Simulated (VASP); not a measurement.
# Ir (P6_3/mmc) in VASP: further runs

Runs on Ir. Level: LDA. Tasks: single point.

Program: VASP 6.6.1. These are calculated values, not measurements. Logs are shortened: lines on timing, memory, paths and dates and some standing lists are left out, and cuts for length are marked.

### Step 1. The cell of the first run

It takes space group P6_3/mmc (No. 194, hexagonal). The conventional cell has a = 2.642 Å, b = 2.642 Å, c = 4.386 Å, α = 90.00°, β = 90.00°, γ = 120.00°. Ir (site symmetry -6m2) has 12 Ir at 2.64 to 2.67 Å within 3.5 Å.

This isn't the form of Ir at room conditions, which is fcc.

### Step 2. Single point, LDA

Input file INCAR:

```
PREC = Accurate
ENCUT = 560
EDIFF = 1E-6
ISMEAR = 0
SIGMA = 0.15
LREAL = False
LASPH = True
NELM = 120
ALGO = Normal
ISIF = 2
LWAVE = False
LCHARG = False
NBANDS = 24
GGA_COMPAT = False
```

Input file KPOINTS:

```
Automatic mesh
0
Gamma
  18 18 10
```

Input file POSCAR:

```
Ir
1.0
    2.6421000000      0.0000000000      0.0000000000
   -1.3210500000      2.2881257193      0.0000000000
    0.0000000000      0.0000000000      4.3862377060
Ir
2
Direct
    0.6666666667      0.3333333333      0.7500000000
    0.3333333333      0.6666666667      0.2500000000
```

Potentials or basis: VASP PAW LDA potentials, release 64 (Ir_sv_GW).

Command:

```
$ cat potpaw_LDA.64/Ir_sv_GW/POTCAR > POTCAR
$ mpirun -np 1 vasp_std > vasp.out
```

OUTCAR:

```text
PREC = Accurate
   ENCUT = 560
   EDIFF = 1E-6
   ISMEAR = 0
   LREAL = False
   LASPH = True
   NELM = 120
   ISIF = 2

 ion  position               nearest neighbor table
   1  0.667  0.333  0.750-   2 2.67   2 2.67   2 2.67   2 2.67   2 2.67   2 2.67
   2  0.333  0.667  0.250-   1 2.67   1 2.67   1 2.67   1 2.67   1 2.67   1 2.67

  LATTYP: Found a hexagonal cell.
 ALAT       =     2.6421000000
 C/A-ratio  =     1.6601331161

  Lattice vectors:

 A1 = (   2.6421000000,   0.0000000000,   0.0000000000)
 A2 = (  -1.3210500000,   2.2881257193,   0.0000000000)
 A3 = (   0.0000000000,   0.0000000000,   4.3862377060)

Analysis of symmetry for initial positions (statically):
=====================================================================
 Subroutine PRICEL returns:
 Original cell was already a primitive cell.

 Routine SETGRP: Setting up the symmetry group for a
 hexagonal supercell.

 Subroutine GETGRP returns: Found 24 space group operations
 (whereof 12 operations were pure point group operations)
 out of a pool of 24 trial point group operations.

The static configuration has the point symmetry D_3d.
 The point group associated with its full space group is D_6h.

Analysis of symmetry for dynamics (positions and initial velocities):
=====================================================================
 Subroutine PRICEL returns:
 Original cell was already a primitive cell.

 Routine SETGRP: Setting up the symmetry group for a
 hexagonal supercell.

 Subroutine GETGRP returns: Found 24 space group operations
 (whereof 12 operations were pure point group operations)
 out of a pool of 24 trial point group operations.

The dynamic configuration has the point symmetry D_3d.
 The point group associated with its full space group is D_6h.

 Subroutine INISYM returns: Found 24 space group operations
 (whereof 12 operations are pure point group operations),
 and found     1 'primitive' translations

----------------------------------------------------------------------------------------

                                     Primitive cell

  volume of cell :      26.5168

  direct lattice vectors                    reciprocal lattice vectors
     2.642100000  0.000000000  0.000000000     0.378486810  0.218519461  0.000000000
    -1.321050000  2.288125719  0.000000000     0.000000000  0.437038923  0.000000000
     0.000000000  0.000000000  4.386237706     0.000000000  0.000000000  0.227985820

  length of vectors
     2.642100000  2.642100000  4.386237706     0.437038923  0.437038923  0.227985820

  position of ions in fractional coordinates (direct lattice)
     0.666666667  0.333333333  0.750000000
     0.333333333  0.666666667  0.250000000

  ion indices of the primitive-cell ions
   primitive index   ion index
                 1           1
                 2           2

----------------------------------------------------------------------------------------

 KPOINTS: Automatic mesh

Automatic generation of k-mesh.
 Grid dimensions read from file:
 generate k-points for:   18   18   10

 Generating k-lattice:

  Cartesian coordinates                     Fractional coordinates (reciprocal lattice)
     0.021027045  0.012139970  0.000000000     0.055555556  0.000000000  0.000000000
     0.000000000  0.024279940  0.000000000     0.000000000  0.055555556  0.000000000
     0.000000000  0.000000000  0.022798582     0.000000000  0.000000000  0.100000000

  Length of vectors
     0.024279940  0.024279940  0.022798582

  Shift w.r.t. Gamma in fractional coordinates (k-lattice)
     0.000000000  0.000000000  0.000000000

 Subroutine IBZKPT returns following result:
 ===========================================

 Found    222 irreducible k-points:

 Following reciprocal coordinates:
            Coordinates               Weight
  0.000000  0.000000  0.000000      1.000000
  0.055556 -0.000000  0.000000      6.000000
  0.111111 -0.000000  0.000000      6.000000
  0.166667 -0.000000  0.000000      6.000000
  0.222222 -0.000000  0.000000      6.000000
  0.277778 -0.000000  0.000000      6.000000
[... 16 lines left out ...]
  0.333333  0.111111  0.000000     12.000000
  0.388889  0.111111  0.000000     12.000000
 [... further k-points ...]
   k-points           NKPTS =    222   k-points in BZ     NKDIM =    222   number of bands    NBANDS=     24
   number of dos      NEDOS =    301   number of ions     NIONS =      2
   total plane-waves  NPLWV =  14400
   dimension x,y,z NGX =    20 NGY =   20 NGZ =   36
   dimension x,y,z NGXF=    40 NGYF=   40 NGZF=   72
   ions per type =               2
   NGX,Y,Z   is equivalent  to a cutoff of  12.58, 12.58, 13.64 a.u.
   NGXF,Y,Z  is equivalent  to a cutoff of  25.17, 25.17, 27.29 a.u.
 SYSTEM =  unknown system
   PREC   = accura    normal or accurate (medium, high low for compatibility)
   ISTART =      0    job   : 0-new  1-cont  2-samecut
   ICHARG =      2    charge: 1-file 2-atom 10-const
[... 31 lines left out ...]
   GGA     = CA    functional components
   LHFCALC =     F    Hartree Fock is set to
   AEXX    =    0.0000 exact exchange contribution
   IVDW    =     0    specifies the selected vdW correction
   LEPSILON=     F    determine dielectric tensor
   LRPA    =     F    only Hartree local field effects (RPA)
 non-spin polarized calculation
 Gauss-broadening in eV      SIGMA  =   0.15
  energy-cutoff  :      560.00
  volume of cell :       26.52
 maximum number of plane-waves:       814
   NGX = 11   NGY = 11   NGZ = 17

 number of electron      34.0000000 magnetization

 Free energy of the ion-electron system (eV)
  ---------------------------------------------------
  ext. energy  EPLUGINS =         0.00000000
  ---------------------------------------------------
  free energy    TOTEN  =       -21.55943716 eV

  energy without entropy =      -21.53769767  energy(sigma->0) =      -21.54856741

 E-fermi :  14.0765     XC(G=0): -15.2007

 val. band max:       14.0684174095   @ k =   0.3889   0.1667   0.1000
 cond. band min:      14.0784137330   @ k =   0.3889   0.1667   0.0000
 fundamental gap:      0.0099963235
 Fermi energy:        14.0764642154

 k-point     1 :       0.0000    0.0000    0.0000
  band No.  band energies     occupation
      1     -78.7527      2.00000
      2     -78.6685      2.00000
      3     -36.3299      2.00000
      4     -35.4610      2.00000
      5     -35.4610      2.00000
      6     -35.3650      2.00000
[... 16 lines left out ...]
     23      29.3648      0.00000
     24      30.8094      0.00000

 k-point     2 :       0.0556   -0.0000    0.0000
  band No.  band energies     occupation
      1     -78.7500      2.00000
      2     -78.6670      2.00000
      3     -36.3203      2.00000
      4     -35.4858      2.00000
      5     -35.4686      2.00000
      6     -35.3685      2.00000
[... 16 lines left out ...]
     23      29.5571      0.00000
     24      31.0547      0.00000

 k-point     3 :       0.1111   -0.0000    0.0000
  band No.  band energies     occupation
      1     -78.7430      2.00000
      2     -78.6634      2.00000
      3     -36.2920      2.00000
      4     -35.5581      2.00000
      5     -35.4907      2.00000
      6     -35.4330      2.00000
[... 16 lines left out ...]
     23      30.0698      0.00000
     24      31.7390      0.00000

 k-point     4 :       0.1667   -0.0000    0.0000
  band No.  band energies     occupation
      1     -78.7314      2.00000
      2     -78.6572      2.00000
      3     -36.2465      2.00000
      4     -35.6674      2.00000
      5     -35.5438      2.00000
      6     -35.5235      2.00000
[... 16 lines left out ...]
     23      30.5136      0.00000
     24      32.2522      0.00000

 k-point     5 :       0.2222   -0.0000    0.0000
  band No.  band energies     occupation
      1     -78.7171      2.00000
      2     -78.6505      2.00000
      3     -36.1876      2.00000
      4     -35.8018      2.00000
      5     -35.6775      2.00000
      6     -35.5628      2.00000
[... 451 lines left out ...]
 k-point    22 :       0.2778    0.1111    0.0000
  band No.  band energies     occupation
      1     -78.6821      2.00000
      2     -78.6362      2.00000
      3     -36.0639      2.00000
      4     -36.0245      2.00000
      5     -35.9603      2.00000
      6     -35.6727      2.00000
[... 16 lines left out ...]
     23      26.9470      0.00000
     24      28.7835      0.00000

 k-point    23 :       0.3333    0.1111    0.0000
  band No.  band energies     occupation
      1     -78.6691      2.00000
      2     -78.6329      2.00000
      3     -36.1626      2.00000
      4     -36.0382      2.00000
      5     -35.9552      2.00000
      6     -35.7162      2.00000
[... 16 lines left out ...]
     23      25.5744      0.00000
     24      28.2536      0.00000

 k-point    24 :       0.3889    0.1111    0.0000
  band No.  band energies     occupation
      1     -78.6597      2.00000
      2     -78.6318      2.00000
      3     -36.2267      2.00000
      4     -36.0887      2.00000
      5     -35.8994      2.00000
      6     -35.7447      2.00000
[... 16 lines left out ...]
     23      25.0654      0.00000
     24      27.9266      0.00000

 [... further k-points ...]
[... 5 lines left out ...]
  --------------------------------------------------------------------------------------
  -------------------------------------------------------------------------------------
  Total        4.1593179      4.1593179      2.2494282     -0.0000000      0.0000000      0.0000000
  in kB      251.3109431    251.3109431    135.9131316     -0.0000000      0.0000000      0.0000000
  external PRESSURE =     212.8450059 kB  Pullay stress =       0.0000000 kB

 VOLUME and BASIS-vectors are now :
 -----------------------------------------------------------------------------
  energy-cutoff  :      560.00
  volume of cell :       26.52
      direct lattice vectors                 reciprocal lattice vectors
     2.642100000  0.000000000  0.000000000     0.378486810  0.218519461  0.000000000
    -1.321050000  2.288125719  0.000000000     0.000000000  0.437038923  0.000000000
     0.000000000  0.000000000  4.386237706     0.000000000  0.000000000  0.227985820

 POSITION                                       TOTAL-FORCE (eV/Angst)
 -----------------------------------------------------------------------------------
      1.32105      0.76271      3.28968        -0.000000      0.000000      0.000000
     -0.00000      1.52542      1.09656         0.000000     -0.000000      0.000000
 -----------------------------------------------------------------------------------
    total drift:                               -0.000000      0.000000     -0.000000

  FREE ENERGIE OF THE ION-ELECTRON SYSTEM (eV)
  ---------------------------------------------------
  free  energy   TOTEN  =       -21.5594371625 eV

  energy  without entropy=      -21.5376976669  energy(sigma->0) =      -21.54856741
```

Wall time 47 s (1 thread of Intel Xeon 6975P-C (Granite Rapids), shared host); peak memory 0.23 GiB.

What came out:

| Item | Value |
| --- | --- |
| Free energy | -21.5594 eV |
| Pressure | 21.3 GPa |
| Band gap on the k mesh | zero (bands 17 and 18 overlap by 3.89 eV) |

Levels at points of the mesh, in eV from the Fermi level:
```csv
k point,band 15,band 16,band 17,band 18,band 19,band 20
"(0.00, 0.00, 0.00)",-3.57,-2.41,-2.41,-1.14,0.35,0.35
"(0.50, 0.00, 0.00)",-3.42,1.03,1.03,1.44,3.36,4.94
"(0.00, 0.00, 0.50)",-4.32,-4.32,-0.48,-0.48,-0.48,-0.48
"(0.50, 0.00, 0.50)",-1.05,-1.05,1.27,1.27,2.22,2.22
```

Caveat: the stress differs along the axes, from 14 to 25 GPa; spin-orbit coupling is left out, which moves the levels of the heavy elements.

### Step 3. Single point, LDA

This run uses another cell than the first one, of 12.42 Å³/atom.

Input file INCAR:

```
SYSTEM = Ir
ALGO     = Normal         ! electronic algorithm
EDIFF    = 1E-6           ! SCF threshold, eV
ENCUT    = 520            ! plane-wave cutoff, eV
ISIF     = 2              ! what is computed and relaxed
ISMEAR   = 0              ! smearing method
LASPH    = .True.         ! aspherical terms in the spheres
LCHARG   = .True.         ! write CHGCAR
LELF     = .True.         ! ELF
LREAL    = .False.        ! projectors in reciprocal space
LVHAR    = .True.       
LWAVE    = .False.        ! write WAVECAR
NBANDS   = 16             ! bands
NELM     = 80             ! most SCF steps
PREC     = Accurate       ! precision mode
SIGMA    = 0.15           ! smearing width, eV
```

Input file KPOINTS:

```
k-points
0
Gamma
  18 18 10
  0 0 0
```

Input file POSCAR:

```
Ir
1.0
    2.5790000000      0.0000000000      0.0000000000
   -1.2895000000      2.2334795163      0.0000000000
    0.0000000000      0.0000000000      4.3131000000
Ir
2
Direct
    0.6666666667      0.3333333333      0.7500000000
    0.3333333333      0.6666666667      0.2500000000
```

Potentials or basis: VASP PAW LDA potentials, release 64 (Ir).

Command:

```
$ cat potpaw_LDA.64/Ir/POTCAR > POTCAR
$ mpirun -np 1 vasp_std > vasp.out
```

Wall time 44 s (1 thread of Intel Xeon (Emerald Rapids), shared host); peak memory 0.19 GiB.

Results (log left out):

```yaml
Free_energy: -19.9226 eV
Pressure: 64.4 GPa
Band_gap_on_the_k_mesh: zero (bands 9 and 10 overlap by 4.38 eV)
```

Stress tensor (GPa, compression positive):
```
70.86  0.00  0.00
 0.00 70.86  0.00
 0.00  0.00 51.60
```

Levels at points of the mesh, in eV from the Fermi level:
```tsv
k point	band 5	band 6	band 7	band 8	band 9	band 10	band 11	band 12	band 13	band 14
(0.00, 0.00, 0.00)	-4.70	-3.96	-3.96	-2.57	-2.57	-1.40	0.40	0.40	8.01	14.17
(0.50, 0.00, 0.00)	-4.53	-3.89	-3.80	1.14	1.23	1.68	3.68	5.35	9.27	11.09
(0.00, 0.00, 0.50)	-4.76	-4.76	-4.76	-4.76	-0.50	-0.50	-0.50	-0.50	13.63	13.63
(0.50, 0.00, 0.50)	-2.46	-2.46	-1.17	-1.17	1.49	1.49	2.38	2.38	9.19	9.19
```

Caveat: the stress differs along the axes, from 52 to 71 GPa; spin-orbit coupling is left out, which moves the levels of the heavy elements.

### Step 4. Single point, LDA

This run uses another cell than the first one, of 12.42 Å³/atom.

Input file INCAR:

```
SYSTEM = Ir
PREC = Accurate
ENCUT = 520
EDIFF = 1E-6
ISMEAR = 0
SIGMA = 0.15
LREAL = .False.
LASPH = .True.
NELM = 100
ALGO = Fast
ISIF = 2
LWAVE = .False.
LCHARG = .True.
GGA = CA
LELF = .True.
LVHAR = .True.
NBANDS = 16
```

Input file KPOINTS:

```
regular mesh
0
Gamma
  18 18 10
  0 0 0
```

Input file POSCAR:

```
Ir
1.0
    2.5159000000      0.0000000000      0.0000000000
   -1.2579500000      2.1788333134      0.0000000000
    0.0000000000      0.0000000000      4.5324000000
Ir
2
Direct
    0.6666666667      0.3333333333      0.7500000000
    0.3333333333      0.6666666667      0.2500000000
```

Command:

```
$ cat potpaw_LDA.64/Ir/POTCAR > POTCAR
$ mpirun -np 1 vasp_std > vasp.out
```

Run time: 1.8 min. Hardware: 1 thread of Intel Xeon (Emerald Rapids), shared host; peak memory 0.19 GiB.

The run converged. Its results:

```yaml
Free_energy: -19.5779 eV
Pressure: 70.7 GPa
Band_gap_on_the_k_mesh: zero (bands 9 and 10 overlap by 4.54 eV)
```

Stress tensor (GPa, compression positive):
```
94.82  0.00  0.00
 0.00 94.82  0.00
 0.00  0.00 22.54
```

Levels at points of the mesh, in eV from the Fermi level:
| k point | band 5 | band 6 | band 7 | band 8 | band 9 | band 10 | band 11 | band 12 | band 13 | band 14 |
| --- | --- | --- | --- | --- | --- | --- | --- | --- | --- | --- |
| (0.00, 0.00, 0.00) | -4.56 | -4.02 | -4.02 | -2.02 | -1.66 | -1.66 | 0.66 | 0.66 | 7.00 | 14.76 |
| (0.50, 0.00, 0.00) | -4.03 | -3.90 | -3.39 | 0.90 | 1.99 | 2.28 | 3.91 | 5.61 | 9.81 | 10.23 |
| (0.00, 0.00, 0.50) | -4.50 | -4.50 | -4.50 | -4.50 | -0.21 | -0.21 | -0.21 | -0.21 | 13.17 | 13.17 |
| (0.50, 0.00, 0.50) | -1.95 | -1.95 | -1.01 | -1.01 | 2.15 | 2.15 | 2.42 | 2.42 | 9.78 | 9.78 |

Caveat: the stress differs along the axes, from 23 to 95 GPa; spin-orbit coupling is left out, which moves the levels of the heavy elements.

### Step 5. Single point, LDA

This run uses another cell than the first one, of 12.38 Å³/atom.

Input file INCAR:

```
SYSTEM = Ir
  ALGO = Normal
  EDIFF = 1E-6
  ENCUT = 520
  GGA = CA
  ISIF = 2
  ISMEAR = 0
  LASPH = .True.
  LCHARG = .False.
  LREAL = .False.
  LWAVE = .False.
  NBANDS = 16
  NELM = 80
  PREC = Accurate
  SIGMA = 0.15
```

Input file KPOINTS:

```
k-points
0
Gamma
  18 18 10
  0 0 0
```

Input file POSCAR:

```
Ir
1.0
    2.6241000000      0.0000000000      0.0000000000
   -1.3120500000      2.2725372621      0.0000000000
    0.0000000000      0.0000000000      4.1523000000
Ir
2
Direct
    0.6666666667      0.3333333333      0.7500000000
    0.3333333333      0.6666666667      0.2500000000
```

Command:

```
$ cat potpaw_LDA.64/Ir/POTCAR > POTCAR
$ mpirun -np 1 vasp_std > vasp.out
```

Wall time 27 s (1 thread of Intel Xeon 6975P-C (Granite Rapids), shared host); peak memory 0.18 GiB.

It converged, with:

```yaml
Free_energy: -19.8919 eV
Pressure: 67.1 GPa
Band_gap_on_the_k_mesh: zero (bands 9 and 10 overlap by 4.25 eV)
```

Stress tensor (GPa, compression positive):
```
60.84  0.00  0.00
 0.00 60.84  0.00
 0.00  0.00 79.68
```

Levels at points of the mesh, in eV from the Fermi level:
| k point | band 5 | band 6 | band 7 | band 8 | band 9 | band 10 | band 11 | band 12 | band 13 | band 14 |
| --- | --- | --- | --- | --- | --- | --- | --- | --- | --- | --- |
| (0.00, 0.00, 0.00) | -4.64 | -3.95 | -3.95 | -3.26 | -3.26 | -0.85 | 0.26 | 0.26 | 8.75 | 13.77 |
| (0.50, 0.00, 0.00) | -4.24 | -4.23 | -3.53 | 0.68 | 1.29 | 1.38 | 3.47 | 5.07 | 9.16 | 11.75 |
| (0.00, 0.00, 0.50) | -5.07 | -5.07 | -5.07 | -5.07 | -0.60 | -0.60 | -0.60 | -0.60 | 13.44 | 13.44 |
| (0.50, 0.00, 0.50) | -2.85 | -2.85 | -1.31 | -1.31 | 1.05 | 1.05 | 2.30 | 2.30 | 8.91 | 8.91 |

Caveat: the stress differs along the axes, from 61 to 80 GPa; spin-orbit coupling is left out, which moves the levels of the heavy elements.

### Step 6. The runs side by side

```csv
potentials or basis,cell,cutoff (eV),gap on the mesh (eV),pressure (GPa)
"VASP PAW LDA potentials, release 64 (Ir_sv_GW)","a = 2.642, b = 2.642, c = 4.386 Å, angles 90.0, 90.0, 120.0°, 2 atoms",560,none,21.3
"VASP PAW LDA potentials, release 64 (Ir)","a = 2.579, b = 2.579, c = 4.313 Å, angles 90.0, 90.0, 120.0°, 2 atoms",520,none,64.4
"VASP PAW LDA potentials, release 64 (Ir)","a = 2.516, b = 2.516, c = 4.532 Å, angles 90.0, 90.0, 120.0°, 2 atoms",520,none,70.7
"VASP PAW LDA potentials, release 64 (Ir)","a = 2.624, b = 2.624, c = 4.152 Å, angles 90.0, 90.0, 120.0°, 2 atoms",520,none,67.1
```

Alike in all rows: task single point; level LDA; no spin polarisation; k mesh 18 × 18 × 10; smearing gaussian 0.15 eV.

Caveats: spin-orbit coupling is left out, which moves the levels of the heavy elements; the stress differs along the axes, from 14 to 25 GPa (at least some runs); the stress differs along the axes, from 52 to 71 GPa (at least some runs); the stress differs along the axes, from 23 to 95 GPa (at least some runs); the stress differs along the axes, from 61 to 80 GPa (at least some runs).

Absolute energies hang on the potentials; compare differences alone.

The gap in the log of VASP goes by the Fermi energy; the results here count the filled bands.